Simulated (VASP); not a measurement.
Here is a VASP 6.6.1 calculation.

INCAR

```
SYSTEM = La3AlSb
PREC = Accurate
ENCUT = 520
EDIFF = 1E-7
ISMEAR = 0
SIGMA = 0.05
LREAL = .FALSE.
LASPH = .TRUE.
NELM = 80
ALGO = Normal
ISIF = 2
LWAVE = .FALSE.
LCHARG = .TRUE.
GGA = CA
LELF = .TRUE.
LVHAR = .TRUE.
NBANDS = 28
```

The input KPOINTS:

```
regular mesh
0
G
  5 5 5
  0 0 0
```

File POSCAR:

```
La3AlSb
1.0
    5.8789283672      0.0000000000      0.0000000000
    0.0000000000      5.8789283672      0.0000000000
    0.0000000000      0.0000000000      5.8789283672
Al Sb La
1 1 3
Direct
    0.0000000000      0.0000000000      0.0000000000
    0.5000000000      0.5000000000      0.5000000000
    0.5000000000      0.5000000000      0.0000000000
    0.0000000000      0.5000000000      0.5000000000
    0.5000000000      0.0000000000      0.5000000000
```

Potentials or basis: VASP PAW LDA potentials, release 64 (Al, Sb, La).

Launch:

```console
$ cat potpaw_LDA.64/Al/POTCAR potpaw_LDA.64/Sb/POTCAR potpaw_LDA.64/La/POTCAR > POTCAR
$ mpirun -np 1 vasp_std > vasp.out
```

(1) What does it give for the pressure?

(2) What does it give for the band gap on the k mesh?

## Answers

(1) -0.6 GPa.

(2) zero (an odd number of electrons rules out a gap without spin polarisation).

Caveat: spin-orbit coupling is left out, which moves the levels of the heavy elements.

Run time: the LDA single point behind this (5 atoms in its input) took 88 s (wall time) on one MPI rank of Intel Xeon 8481C. The host was shared, so the time is rough.
